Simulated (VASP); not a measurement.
Runs of VASP 6.6.1 on RbBr. The structure is that of space group F-43m (No. 216), or close to it. The cells are those of the table. 

```tsv
level	cell	gap on the mesh (eV)	pressure (GPa)
r2SCAN	a = 5.361 Å, angles 60.0°, 2 atoms	(a)	0.6
PBE	a = 5.393 Å, angles 60.0°, 2 atoms	(b)	0.6
PBE	a = 5.613 Å, angles 60.0°, 2 atoms	3.97	-0.4
r2SCAN	a = 5.526 Å, angles 60.0°, 2 atoms	4.62	-0.2
PBE	a = 5.505 Å, angles 60.0°, 2 atoms	4.05	0.0
PBE	a = 5.472 Å, angles 60.0°, 2 atoms	4.08	0.2
r2SCAN	a = 5.472 Å, angles 60.0°, 2 atoms	4.65	0.0
PBE	a = 5.450 Å, angles 60.0°, 2 atoms	4.09	0.3
r2SCAN	a = 5.417 Å, angles 60.0°, 2 atoms	4.68	0.3
r2SCAN	a = 5.580 Å, angles 60.0°, 2 atoms	(c)	-0.4
PBE	a = 5.560 Å, angles 60.0°, 2 atoms	4.01	-0.2
```

Alike in all rows: task single point; potentials or basis VASP PAW PBE potentials, release 64 (Rb_sv, Br); no spin polarisation; k mesh 6 × 6 × 6; cutoff (eV) 520; smearing gaussian 0.01 eV.

Q: Fill in the values left out.

A: (a) 4.71; (b) 4.13; (c) 4.59.

Caveats: the structure was generated, so it needn't be the stable form of RbBr; the PAW data sets were made with another functional, which shifts forces and pressure a little (at least some runs).

A k mesh can miss the band edges, and the runs leave out spin-orbit coupling on Br, Rb.

Wall-clock times with 2 atoms in the input: PBE single point (6 runs), 12 to 16 s each; r2SCAN single point (5 runs), 52 to 64 s each. They ran on one MPI rank of Intel Xeon 6975P-C (Granite Rapids). Launch command: `mpirun -np 1 vasp_std > vasp.out`. The times give a sense of scale, and aren't a controlled comparison. The hosts were shared with other jobs, which can slow a run.
